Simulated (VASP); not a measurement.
# NaYTl2Cl6 (Fm-3m) in VASP: single point with r2SCAN

Aim: the single point of NaYTl2Cl6 with r2SCAN.

Program: VASP 6.6.1. These are calculated values, not measurements. Logs are shortened: lines on timing, memory, paths and dates and some standing lists are left out, and cuts for length are marked.

### Step 1. The cell of the first run

Symmetry: Fm-3m, No. 225, cubic system. The conventional cell has a = 10.550 Å, b = 10.550 Å, c = 10.550 Å, α = 90.00°, β = 90.00°, γ = 90.00°. Within 4.9 Å of Tl (site symmetry -43m) lie 12 Cl at 3.73 Å and 4 Y at 4.57 Å and 4 Na at 4.57 Å. Within 3.4 Å of Y (site symmetry m-3m) lie 6 Cl at 2.61 Å. Cl (site symmetry 4mm) has 1 Y at 2.61 Å and 1 Na at 2.67 Å within 3.4 Å. Within 3.5 Å of Na (site symmetry m-3m) lie 6 Cl at 2.67 Å.

### Step 2. Single point, r2SCAN

Contents of POSCAR:

```
NaYTl2Cl6
1.0
    0.0000000000      5.2752451153      5.2752451153
    5.2752451153      0.0000000000      5.2752451153
    5.2752451153      5.2752451153      0.0000000000
Tl Y Cl Na
2 1 6 1
Direct
    0.2500000000      0.2500000000      0.2500000000
    0.7500000000      0.7500000000      0.7500000000
    0.0000000000      0.0000000000      0.0000000000
    0.7527537734      0.2472462266      0.2472462266
    0.2472462266      0.7527537734      0.2472462266
    0.2472462266      0.7527537734      0.7527537734
    0.7527537734      0.2472462266      0.7527537734
    0.2472462266      0.2472462266      0.7527537734
    0.7527537734      0.7527537734      0.2472462266
    0.5000000000      0.5000000000      0.5000000000
```

Contents of INCAR.step1:

```
SYSTEM = NaYTl2Cl6
  PREC = Accurate
  ENCUT = 520
  ISMEAR = -1
  SIGMA = 0.1
  LREAL = .FALSE.
  LASPH = .TRUE.
  NELM = 60
  NBANDS = 54
  GGA = PE
  ALGO = Normal
  EDIFF = 1E-4
  LWAVE = .TRUE.
  LCHARG = .FALSE.
```

Contents of INCAR.step2:

```
SYSTEM = NaYTl2Cl6
  PREC = Accurate
  ENCUT = 520
  EDIFF = 1E-6
  ISMEAR = -1
  SIGMA = 0.1
  LREAL = .FALSE.
  LASPH = .TRUE.
  NELM = 60
  ALGO = Normal
  ISIF = 2
  LWAVE = .FALSE.
  LCHARG = .FALSE.
  METAGGA = R2SCAN
  LMIXTAU = .TRUE.
  NBANDS = 54
  ISTART = 1
```

Contents of KPOINTS:

```
regular mesh
0
G
  6 6 6
  0 0 0
```

Potentials or basis: VASP PAW PBE potentials, release 64 (Tl_d, Y_sv, Cl, Na_pv).

Started as:

```bash
> cat potpaw_PBE.64/Tl_d/POTCAR potpaw_PBE.64/Y_sv/POTCAR potpaw_PBE.64/Cl/POTCAR potpaw_PBE.64/Na_pv/POTCAR > POTCAR
> cp INCAR.step1 INCAR
> mpirun -np 1 vasp_std > vasp.out
> cp INCAR.step2 INCAR
> mpirun -np 1 vasp_std > vasp.out
```

OUTCAR:

```text
SYSTEM = NaYTl2Cl6
   PREC = Accurate
   ENCUT = 520
   EDIFF = 1E-6
   ISMEAR = -1
   LREAL = .FALSE.
   LASPH = .TRUE.
   NELM = 60
   ISIF = 2
   METAGGA = R2SCAN
   ISTART = 1

 ion  position               nearest neighbor table
   1  0.250  0.250  0.250-
   2  0.750  0.750  0.750-
   3  0.000  0.000  0.000-   4 2.61   5 2.61   6 2.61   7 2.61   8 2.61   9 2.61
   4  0.753  0.247  0.247-   3 2.61  10 2.67
   5  0.247  0.753  0.247-   3 2.61  10 2.67
   6  0.247  0.753  0.753-   3 2.61  10 2.67
   7  0.753  0.247  0.753-   3 2.61  10 2.67
   8  0.247  0.247  0.753-   3 2.61  10 2.67
   9  0.753  0.753  0.247-   3 2.61  10 2.67
  10  0.500  0.500  0.500-   4 2.67   5 2.67   6 2.67   7 2.67   8 2.67   9 2.67

  LATTYP: Found a face centered cubic cell.
 ALAT       =    10.5504902306

  Lattice vectors:

 A1 = (   0.0000000000,   5.2752451153,   5.2752451153)
 A2 = (   5.2752451153,   0.0000000000,   5.2752451153)
 A3 = (   5.2752451153,   5.2752451153,   0.0000000000)

Analysis of symmetry for initial positions (statically):
=====================================================================
 Subroutine PRICEL returns:
 Original cell was already a primitive cell.

 Routine SETGRP: Setting up the symmetry group for a
 face centered cubic supercell.

 Subroutine GETGRP returns: Found 48 space group operations
 (whereof 48 operations were pure point group operations)
 out of a pool of 48 trial point group operations.

The static configuration has the point symmetry O_h .

Analysis of symmetry for dynamics (positions and initial velocities):
=====================================================================
 Subroutine PRICEL returns:
 Original cell was already a primitive cell.

 Routine SETGRP: Setting up the symmetry group for a
 face centered cubic supercell.

 Subroutine GETGRP returns: Found 48 space group operations
 (whereof 48 operations were pure point group operations)
 out of a pool of 48 trial point group operations.

The dynamic configuration has the point symmetry O_h .

 Subroutine INISYM returns: Found 48 space group operations
 (whereof 48 operations are pure point group operations),
 and found     1 'primitive' translations

----------------------------------------------------------------------------------------

                                     Primitive cell

  volume of cell :     293.6013

  direct lattice vectors                    reciprocal lattice vectors
     0.000000000  5.275245115  5.275245115    -0.094782326  0.094782326  0.094782326
     5.275245115  0.000000000  5.275245115     0.094782326 -0.094782326  0.094782326
     5.275245115  5.275245115  0.000000000     0.094782326  0.094782326 -0.094782326

  length of vectors
     7.460323187  7.460323187  7.460323187     0.164167804  0.164167804  0.164167804

  position of ions in fractional coordinates (direct lattice)
     0.250000000  0.250000000  0.250000000
     0.750000000  0.750000000  0.750000000
     0.000000000  0.000000000  0.000000000
     0.752753773  0.247246227  0.247246227
     0.247246227  0.752753773  0.247246227
     0.247246227  0.752753773  0.752753773
     0.752753773  0.247246227  0.752753773
     0.247246227  0.247246227  0.752753773
     0.752753773  0.752753773  0.247246227
     0.500000000  0.500000000  0.500000000

  ion indices of the primitive-cell ions
   primitive index   ion index
                 1           1
                 2           2
                 3           3
                 4           4
                 5           5
                 6           6
                 7           7
                 8           8
                 9           9
                10          10

----------------------------------------------------------------------------------------

 KPOINTS: regular mesh

Automatic generation of k-mesh.
 Grid dimensions read from file:
 generate k-points for:    6    6    6

 Generating k-lattice:

  Cartesian coordinates                     Fractional coordinates (reciprocal lattice)
    -0.015797054  0.015797054  0.015797054     0.166666667  0.000000000  0.000000000
     0.015797054 -0.015797054  0.015797054     0.000000000  0.166666667  0.000000000
     0.015797054  0.015797054 -0.015797054     0.000000000  0.000000000  0.166666667

  Length of vectors
     0.027361301  0.027361301  0.027361301

  Shift w.r.t. Gamma in fractional coordinates (k-lattice)
     0.000000000  0.000000000  0.000000000

 Subroutine IBZKPT returns following result:
 ===========================================

 Found     16 irreducible k-points:

 Following reciprocal coordinates:
            Coordinates               Weight
  0.000000  0.000000  0.000000      1.000000
  0.166667  0.000000  0.000000      8.000000
  0.333333  0.000000  0.000000      8.000000
  0.500000  0.000000  0.000000      4.000000
  0.166667  0.166667  0.000000      6.000000
  0.333333  0.166667  0.000000     24.000000
[... 8 lines left out ...]
 -0.333333  0.333333  0.166667     24.000000
 -0.333333  0.500000  0.166667     12.000000
   k-points           NKPTS =     16   k-points in BZ     NKDIM =     16   number of bands    NBANDS=     54
   number of dos      NEDOS =    301   number of ions     NIONS =     10
   total plane-waves  NPLWV = 175616
   dimension x,y,z NGX =    56 NGY =   56 NGZ =   56
   dimension x,y,z NGXF=   112 NGYF=  112 NGZF=  112
   ions per type =               2   1   6   1
   NGX,Y,Z   is equivalent  to a cutoff of  12.48, 12.48, 12.48 a.u.
   NGXF,Y,Z  is equivalent  to a cutoff of  24.96, 24.96, 24.96 a.u.
 SYSTEM =  NaYTl2Cl6
   PREC   = accura    normal or accurate (medium, high low for compatibility)
   ISTART =      1    job   : 0-new  1-cont  2-samecut
   ICHARG =      0    charge: 1-file 2-atom 10-const
   ISPIN  =      1    spin polarized calculation?
   LNONCOLLINEAR =      F non collinear calculations
   LSORBIT =      F    spin-orbit coupling
   LASPH  =      T    aspherical Exc in radial PAW
   ENCUT  =  520.0 eV  38.22 Ry    6.18 a.u.  13.87 13.87 13.87*2*pi/ulx,y,z
   NELM   =     60;   NELMIN=  2; NELMDL=  0     # of ELM steps
   EDIFF  = 0.1E-05   stopping-criterion for ELM
   LREAL  =      F    real-space projection
   EDIFFG = 0.1E-04   stopping-criterion for IOM
   NSW    =      0    number of steps for IOM
   IBRION =     -1    ionic relax: 0-MD 1-quasi-New 2-CG
   NFREE  =      0    steps in history (QN), initial steepest desc. (CG)
   ISIF   =      2    stress and relaxation
   ISYM   =      2    0-nonsym 1-usesym 2-fastsym
   POTIM  = 0.5000    time-step for ionic-motion
   TEBEG  =    0.0;   TEEND  =   0.0 temperature during run
   PSTRESS=    0.0 pullay stress
   NELECT =      86.0000    total number of electrons
   NUPDOWN=      -1.0000    fix difference up-down
   EMIN   =  10.00;   EMAX   =-10.00  energy-range for DOS
   EFERMI =   0.00;   METHOD = LEGACY
   ISMEAR =    -1;   SIGMA  =   0.10  broadening in eV -4-tet -1-fermi 0-gaus
   EFERMI_NEDOS =   21; number of points for ismear=-14 and -15
   IALGO  =     38    algorithm
   IMIX   =      4    mixing-type and parameters
     AMIX     =   0.40;   BMIX     =  1.00
     AMIX_MAG =   1.60;   BMIX_MAG =  1.00
  volume/ion in A,a.u.               =      29.36       198.13
  Fermi-wavevector in a.u.,A,eV,Ry     =   1.087231  2.054568 16.083044  1.182070
  Thomas-Fermi vector in A             =   2.223385
   LORBIT       =      0    0 simple, 1 ext, 2 COOP (PROOUT), +10 PAW based schemes
   METAGGA = R2SCAN    functional components
   LHFCALC =     F    Hartree Fock is set to
   AEXX    =    0.0000 exact exchange contribution
   IVDW    =     0    specifies the selected vdW correction
   LEPSILON=     F    determine dielectric tensor
   LRPA    =     F    only Hartree local field effects (RPA)
 non-spin polarized calculation
  energy-cutoff  :      520.00
  volume of cell :      293.60
 maximum number of plane-waves:      7954
   NGX = 27   NGY = 27   NGZ = 27

 number of electron      86.0000010 magnetization

 Free energy of the ion-electron system (eV)
  ---------------------------------------------------
  ext. energy  EPLUGINS =         0.00000000
  ---------------------------------------------------
  free energy    TOTEN  =      -185.92523951 eV

  energy without entropy =     -185.92523951  energy(sigma->0) =     -185.92523951

 E-fermi :   2.0799     XC(G=0):  -8.6734

 val. band max:       -0.3754175252   @ k =   0.5000   0.5000   0.0000
 cond. band min:       4.1615640128   @ k =   0.5000   0.5000   0.0000
 fundamental gap:      4.5369815379
 Fermi energy:         2.0799090806

 k-point     1 :       0.0000    0.0000    0.0000
  band No.  band energies     occupation
      1     -42.0483      2.00000
      2     -21.8609      2.00000
      3     -21.8605      2.00000
      4     -21.8605      2.00000
      5     -21.4711      2.00000
      6     -21.4711      2.00000
[... 46 lines left out ...]
     53       7.7902      0.00000
     54       8.0677      0.00000

 k-point     2 :       0.1667    0.0000    0.0000
  band No.  band energies     occupation
      1     -42.0483      2.00000
      2     -21.8609      2.00000
      3     -21.8604      2.00000
      4     -21.8604      2.00000
      5     -21.4712      2.00000
      6     -21.4711      2.00000
[... 46 lines left out ...]
     53       7.9561      0.00000
     54       8.0652      0.00000
[... 739 lines left out ...]
     53       7.3065      0.00000
     54       7.8384      0.00000

 k-point    16 :      -0.3333    0.5000    0.1667
  band No.  band energies     occupation
      1     -42.0483      2.00000
      2     -21.8609      2.00000
      3     -21.8605      2.00000
      4     -21.8604      2.00000
      5     -21.4714      2.00000
      6     -21.4712      2.00000
[... 46 lines left out ...]
     53       7.1167      0.00000
     54       7.9308      0.00000

------------------------ aborting loop because EDIFF is reached ----------------------------------------

  FORCE on cell =-STRESS in cart. coord.  units (eV):
  Direction    XX          YY          ZZ          XY          YZ          ZX
  --------------------------------------------------------------------------------------
  -------------------------------------------------------------------------------------
  Total       -0.2341674     -0.2341674     -0.2341674      0.0000000     -0.0000000      0.0000000
  in kB       -1.2778479     -1.2778479     -1.2778479      0.0000000     -0.0000000      0.0000000
  external PRESSURE =      -1.2778479 kB  Pullay stress =       0.0000000 kB

 VOLUME and BASIS-vectors are now :
 -----------------------------------------------------------------------------
  energy-cutoff  :      520.00
  volume of cell :      293.60
      direct lattice vectors                 reciprocal lattice vectors
     0.000000000  5.275245115  5.275245115    -0.094782326  0.094782326  0.094782326
     5.275245115  0.000000000  5.275245115     0.094782326 -0.094782326  0.094782326
     5.275245115  5.275245115  0.000000000     0.094782326  0.094782326 -0.094782326

 POSITION                                       TOTAL-FORCE (eV/Angst)
 -----------------------------------------------------------------------------------
      2.63762      2.63762      2.63762        -0.000000     -0.000000     -0.000000
      7.91287      7.91287      7.91287         0.000000      0.000000      0.000000
      0.00000      0.00000      0.00000         0.000000     -0.000000     -0.000000
      2.60857      5.27525      5.27525         0.006508     -0.000000     -0.000000
      5.27525      2.60857      5.27525         0.000000      0.006508     -0.000000
      7.94192      5.27525      5.27525        -0.006508     -0.000000     -0.000000
      5.27525      7.94192      5.27525         0.000000     -0.006508     -0.000000
      5.27525      5.27525      2.60857         0.000000     -0.000000      0.006508
      5.27525      5.27525      7.94192         0.000000     -0.000000     -0.006508
      5.27525      5.27525      5.27525         0.000000     -0.000000      0.000000
 -----------------------------------------------------------------------------------
    total drift:                                0.000000      0.000000      0.000000

  FREE ENERGIE OF THE ION-ELECTRON SYSTEM (eV)
  ---------------------------------------------------
  free  energy   TOTEN  =      -185.9252395095 eV

  energy  without entropy=     -185.9252395092  energy(sigma->0) =     -185.92523951
```

It took 22 min on 1 thread of Intel Xeon Platinum 8259CL at 2.50GHz (Skylake/Cascade Lake), shared host; peak memory 0.62 GiB.

Results:

```yaml
Free_energy: -185.9252 eV
Pressure: -0.1 GPa
Largest_force: 0.007 eV/Å
Band_gap_on_the_k_mesh: 4.54 eV
```

Forces on the atoms (eV/Å):
```
Tl   0.000  0.000  0.000
Tl   0.000  0.000  0.000
Y    0.000  0.000  0.000
Cl   0.007  0.000  0.000
Cl   0.000  0.007  0.000
Cl  -0.007  0.000  0.000
Cl   0.000 -0.007  0.000
Cl   0.000  0.000  0.007
Cl   0.000  0.000 -0.007
Na   0.000  0.000  0.000
```

Caveat: the PAW data sets were made with another functional, which shifts forces and pressure a little; spin-orbit coupling is left out, which moves the levels of the heavy elements. A k mesh can miss the band edges.
